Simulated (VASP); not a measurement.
# Ca4Zn3 (P6/mmm) in VASP: relaxation of cell and atoms with PBE

Aim: the relaxation of cell and atoms of Ca4Zn3 with PBE.

Program: VASP 6.6.1. These are calculated values, not measurements. Logs are shortened: lines on timing, memory, paths and dates and some standing lists are left out, and cuts for length are marked.

## Step 1: The cell of the first run

The structure is hexagonal, space group P6/mmm (No. 191). Conventional cell: a = 6.687 Å, b = 6.687 Å, c = 5.478 Å, α = 90.00°, β = 90.00°, γ = 120.00°. Ca (site symmetry 6/mmm) has 2 Zn at 2.74 Å within 3.6 Å. Within 4.4 Å of Ca (site symmetry mmm) lie 8 Ca at 3.34 to 4.32 Å and 6 Zn at 3.34 to 3.35 Å. Zn (site symmetry -6m2) has 9 Ca at 3.35 to 3.86 Å and 3 Zn at 3.86 Å within 4.4 Å. Within 3.6 Å of Zn (site symmetry 6/mmm) lie 8 Ca at 2.74 to 3.34 Å.

The cell was generated, and may not be a known phase.

## Step 2: Relaxation of cell and atoms, PBE

INCAR

```
  ALGO = Fast
  EDIFF = 1E-6
  EDIFFG = -0.01
  ENCUT = 600
  GGA = PE
  IBRION = 2
  ISIF = 3
  ISMEAR = 0
  LASPH = T
  LCHARG = F
  LREAL = F
  LWAVE = F
  NELM = 60
  NSW = 100
  PREC = Accurate
  SIGMA = 0.1
```

KPOINTS

```
k-points
0
Gamma
  6 6 8
```

POSCAR

```
Ca4Zn3
1.0
    6.6872760772      0.0000000000      0.0000000000
   -3.3436380386      5.7913509649      0.0000000000
    0.0000000000      0.0000000000      5.4782711356
Ca Zn
4 3
Direct
    0.0000000000      0.0000000000      0.5000000000
    0.5000000000      0.0000000000      0.0000000000
    0.0000000000      0.5000000000      0.0000000000
    0.5000000000      0.5000000000      0.0000000000
    0.3333333333      0.6666666667      0.5000000000
    0.6666666667      0.3333333333      0.5000000000
    0.0000000000      0.0000000000      0.0000000000
```

Potentials or basis: VASP PAW PBE potentials, release 64 (Ca_sv, Zn).

Run with:

```sh
$ cat potpaw_PBE.64/Ca_sv/POTCAR potpaw_PBE.64/Zn/POTCAR > POTCAR
$ mpirun -np 1 vasp_std > vasp.out
```

OUTCAR:

```text
EDIFF = 1E-6
   EDIFFG = -0.01
   ENCUT = 600
   GGA = PE
   IBRION = 2
   ISIF = 3
   ISMEAR = 0
   LASPH = T
   LREAL = F
   NELM = 60
   NSW = 100
   PREC = Accurate

 ion  position               nearest neighbor table
   1  0.000  0.000  0.500-   7 2.74   7 2.74
   2  0.500  0.000  0.000-
   3  0.000  0.500  0.000-
   4  0.500  0.500  0.000-
   5  0.333  0.667  0.500-
   6  0.667  0.333  0.500-
   7  0.000  0.000  0.000-   1 2.74   1 2.74

  LATTYP: Found a hexagonal cell.
 ALAT       =     6.6872760772
 C/A-ratio  =     0.8192081607

  Lattice vectors:

 A1 = (   6.6872760772,   0.0000000000,   0.0000000000)
 A2 = (  -3.3436380386,   5.7913509649,   0.0000000000)
 A3 = (   0.0000000000,   0.0000000000,   5.4782711356)

Analysis of symmetry for initial positions (statically):
=====================================================================
 Subroutine PRICEL returns:
 Original cell was already a primitive cell.

 Routine SETGRP: Setting up the symmetry group for a
 hexagonal supercell.

 Subroutine GETGRP returns: Found 24 space group operations
 (whereof 24 operations were pure point group operations)
 out of a pool of 24 trial point group operations.

The static configuration has the point symmetry D_6h.

Analysis of symmetry for dynamics (positions and initial velocities):
=====================================================================
 Subroutine PRICEL returns:
 Original cell was already a primitive cell.

 Routine SETGRP: Setting up the symmetry group for a
 hexagonal supercell.

 Subroutine GETGRP returns: Found 24 space group operations
 (whereof 24 operations were pure point group operations)
 out of a pool of 24 trial point group operations.

The dynamic configuration has the point symmetry D_6h.

 Subroutine INISYM returns: Found 24 space group operations
 (whereof 24 operations are pure point group operations),
 and found     1 'primitive' translations

----------------------------------------------------------------------------------------

                                     Primitive cell

  volume of cell :     212.1645

  direct lattice vectors                    reciprocal lattice vectors
     6.687276077  0.000000000  0.000000000     0.149537717  0.086335641  0.000000000
    -3.343638039  5.791350965  0.000000000     0.000000000  0.172671283  0.000000000
     0.000000000  0.000000000  5.478271136     0.000000000  0.000000000  0.182539340

  length of vectors
     6.687276077  6.687276077  5.478271136     0.172671283  0.172671283  0.182539340

  position of ions in fractional coordinates (direct lattice)
     0.000000000  0.000000000  0.500000000
     0.500000000  0.000000000  0.000000000
     1.000000000  0.500000000  0.000000000
     0.500000000  0.500000000  0.000000000
     0.333333333  0.666666667  0.500000000
     0.666666667  0.333333333  0.500000000
     0.000000000  0.000000000  0.000000000

  ion indices of the primitive-cell ions
   primitive index   ion index
                 1           1
                 2           2
                 3           3
                 4           4
                 5           5
                 6           6
                 7           7

----------------------------------------------------------------------------------------

 KPOINTS: k-points

Automatic generation of k-mesh.
 Grid dimensions read from file:
 generate k-points for:    6    6    8

 Generating k-lattice:

  Cartesian coordinates                     Fractional coordinates (reciprocal lattice)
     0.024922953  0.014389274  0.000000000     0.166666667  0.000000000  0.000000000
     0.000000000  0.028778547  0.000000000     0.000000000  0.166666667  0.000000000
     0.000000000  0.000000000  0.022817418     0.000000000  0.000000000  0.125000000

  Length of vectors
     0.028778547  0.028778547  0.022817418

  Shift w.r.t. Gamma in fractional coordinates (k-lattice)
     0.000000000  0.000000000  0.000000000

 Subroutine IBZKPT returns following result:
 ===========================================

 Found     35 irreducible k-points:

 Following reciprocal coordinates:
            Coordinates               Weight
  0.000000  0.000000  0.000000      1.000000
  0.166667  0.000000  0.000000      6.000000
  0.333333  0.000000  0.000000      6.000000
  0.500000  0.000000  0.000000      3.000000
  0.166667  0.166667  0.000000      6.000000
  0.333333  0.166667  0.000000     12.000000
[... 16 lines left out ...]
  0.166667  0.000000  0.375000     12.000000
  0.333333  0.000000  0.375000     12.000000
 [... further k-points ...]
   k-points           NKPTS =     35   k-points in BZ     NKDIM =     35   number of bands    NBANDS=     45
   number of dos      NEDOS =    301   number of ions     NIONS =      7
   total plane-waves  NPLWV = 139968
   dimension x,y,z NGX =    54 NGY =   54 NGZ =   48
   dimension x,y,z NGXF=   108 NGYF=  108 NGZF=   96
   ions per type =               4   3
   NGX,Y,Z   is equivalent  to a cutoff of  13.42, 13.42, 14.57 a.u.
   NGXF,Y,Z  is equivalent  to a cutoff of  26.85, 26.85, 29.13 a.u.
 SYSTEM =  unknown system
   PREC   = accura    normal or accurate (medium, high low for compatibility)
   ISTART =      0    job   : 0-new  1-cont  2-samecut
   ICHARG =      2    charge: 1-file 2-atom 10-const
   ISPIN  =      1    spin polarized calculation?
   LNONCOLLINEAR =      F non collinear calculations
   LSORBIT =      F    spin-orbit coupling
   LASPH  =      T    aspherical Exc in radial PAW
   ENCUT  =  600.0 eV  44.10 Ry    6.64 a.u.  13.36 13.36 10.94*2*pi/ulx,y,z
   NELM   =     60;   NELMIN=  2; NELMDL= -5     # of ELM steps
   EDIFF  = 0.1E-05   stopping-criterion for ELM
   LREAL  =      F    real-space projection
   EDIFFG = -.1E-01   stopping-criterion for IOM
   NSW    =    100    number of steps for IOM
   IBRION =      2    ionic relax: 0-MD 1-quasi-New 2-CG
   NFREE  =      1    steps in history (QN), initial steepest desc. (CG)
   ISIF   =      3    stress and relaxation
   ISYM   =      2    0-nonsym 1-usesym 2-fastsym
   POTIM  = 0.5000    time-step for ionic-motion
   TEBEG  =    0.0;   TEEND  =   0.0 temperature during run
   PSTRESS=    0.0 pullay stress
   NELECT =      76.0000    total number of electrons
   NUPDOWN=      -1.0000    fix difference up-down
   EMIN   =  10.00;   EMAX   =-10.00  energy-range for DOS
   EFERMI =   0.00;   METHOD = LEGACY
   ISMEAR =     0;   SIGMA  =   0.10  broadening in eV -4-tet -1-fermi 0-gaus
   EFERMI_NEDOS =   21; number of points for ismear=-14 and -15
   IALGO  =     68    algorithm
   IMIX   =      4    mixing-type and parameters
     AMIX     =   0.40;   BMIX     =  1.00
     AMIX_MAG =   1.60;   BMIX_MAG =  1.00
  volume/ion in A,a.u.               =      30.31       204.54
  Fermi-wavevector in a.u.,A,eV,Ry     =   1.162666  2.197121 18.392264  1.351793
  Thomas-Fermi vector in A             =   2.299225
   LORBIT       =      0    0 simple, 1 ext, 2 COOP (PROOUT), +10 PAW based schemes
   GGA     = PE    functional components
   LHFCALC =     F    Hartree Fock is set to
   AEXX    =    0.0000 exact exchange contribution
   IVDW    =     0    specifies the selected vdW correction
   LEPSILON=     F    determine dielectric tensor
   LRPA    =     F    only Hartree local field effects (RPA)
 conjugate gradient relaxation of ions
 non-spin polarized calculation
 RMM-DIIS sequential band-by-band and
 Gauss-broadening in eV      SIGMA  =   0.10
  energy-cutoff  :      600.00
  volume of cell :      212.16
 maximum number of plane-waves:      7126
 NGX is ok and might be reduce to    54

--------------------------------------- Ionic step        1  -------------------------------------------

 number of electron      75.9999957 magnetization

 Free energy of the ion-electron system (eV)
  ---------------------------------------------------
  ext. energy  EPLUGINS =         0.00000000
  ---------------------------------------------------
  free energy    TOTEN  =       -10.79570916 eV

  energy without entropy =      -10.75412139  energy(sigma->0) =      -10.77491527

------------------------ aborting loop because EDIFF is reached ----------------------------------------

  FORCE on cell =-STRESS in cart. coord.  units (eV):
  Direction    XX          YY          ZZ          XY          YZ          ZX
  --------------------------------------------------------------------------------------
  -------------------------------------------------------------------------------------
  Total        0.1734645      0.1734645     -0.1409556      0.0000000      0.0000000      0.0000000
  in kB        1.3099315      1.3099315     -1.0644374      0.0000000      0.0000000      0.0000000
  external PRESSURE =       0.5184752 kB  Pullay stress =       0.0000000 kB
[... 67 lines left out ...]
  energy  without entropy=      -10.7536511238  energy(sigma->0) =      -10.77491248

--------------------------------------- Ionic step        3  -------------------------------------------

 number of electron      75.9999956 magnetization

 Free energy of the ion-electron system (eV)
  ---------------------------------------------------
  ext. energy  EPLUGINS =         0.00000000
  ---------------------------------------------------
  free energy    TOTEN  =       -10.79651638 eV

  energy without entropy =      -10.75262431  energy(sigma->0) =      -10.77457035

 E-fermi :   1.9512     XC(G=0):  -8.5882

 val. band max:        1.9464724864   @ k =   0.1667   0.1667   0.1250
 cond. band min:       1.9571302600   @ k =   0.3333   0.0000   0.0000
 fundamental gap:      0.0106577737
 Fermi energy:         1.9512268324

 k-point     1 :       0.0000    0.0000    0.0000
  band No.  band energies     occupation
      1     -39.9557      2.00000
      2     -39.6107      2.00000
      3     -39.5621      2.00000
      4     -39.5621      2.00000
      5     -20.9860      2.00000
      6     -20.9486      2.00000
[... 1141 lines left out ...]
     44       3.5531      0.00000
     45       3.8326      0.00000

 [... further k-points ...]

------------------------ aborting loop because EDIFF is reached ----------------------------------------

  FORCE on cell =-STRESS in cart. coord.  units (eV):
  Direction    XX          YY          ZZ          XY          YZ          ZX
  --------------------------------------------------------------------------------------
  -------------------------------------------------------------------------------------
  Total        0.0270552      0.0270552     -0.0428075     -0.0000000      0.0000000     -0.0000000
  in kB        0.2036017      0.2036017     -0.3221438     -0.0000000      0.0000000     -0.0000000
  external PRESSURE =       0.0283532 kB  Pullay stress =       0.0000000 kB
[... 22 lines left out ...]
  FREE ENERGIE OF THE ION-ELECTRON SYSTEM (eV)
  ---------------------------------------------------
  free  energy   TOTEN  =       -10.7965163831 eV

  energy  without entropy=      -10.7526243074  energy(sigma->0) =      -10.77457035

 reached required accuracy - stopping structural energy minimisation
```

Wall time 45 min (1 thread of Intel Xeon 8259CL, shared host); peak memory 0.59 GiB.

What came out:

* Free energy: -10.7965 eV
* Relaxed volume: 30.41 Å³/atom
* Relaxed cell: a = 6.707 Å, b = 6.707 Å, c = 5.465 Å, α = 90.00°, β = 90.00°, γ = 120.00°
* Space group after relaxing (to 0.1 Å): P6/mmm (No. 191)
* Energy gained by relaxing: 0.1 meV/atom
* Ionic steps: 3
* Pressure after relaxing: 0.0 GPa
* Band gap on the k mesh: zero (bands 38 and 39 overlap by 0.49 eV)

Step by step:
| step | energy change (eV) | largest force (eV/Å) | pressure (GPa) | volume (Å³) |
| --- | --- | --- | --- | --- |
| 1 | 0.0000 | 0.0000 | 0.05 | 212.16 |
| 2 | -0.0005 | 0.0000 | 0.03 | 212.47 |
| 3 | -0.0008 | 0.0000 | 0.00 | 212.90 |

Final structure:
```cif
data_structure
_symmetry_space_group_name_H-M 'P 1'
_symmetry_Int_Tables_number 1
_cell_length_a 6.7069
_cell_length_b 6.7069
_cell_length_c 5.4652
_cell_angle_alpha 90.000
_cell_angle_beta 90.000
_cell_angle_gamma 120.000
_cell_volume 212.90
loop_
_atom_site_label
_atom_site_type_symbol
_atom_site_fract_x
_atom_site_fract_y
_atom_site_fract_z
_atom_site_occupancy
Ca1 Ca 0.00000 0.00000 0.50000 1
Ca2 Ca 0.50000 0.00000 0.00000 1
Ca3 Ca 0.00000 0.50000 0.00000 1
Ca4 Ca 0.50000 0.50000 0.00000 1
Zn1 Zn 0.33333 0.66667 0.50000 1
Zn2 Zn 0.66667 0.33333 0.50000 1
Zn3 Zn 0.00000 0.00000 0.00000 1
```
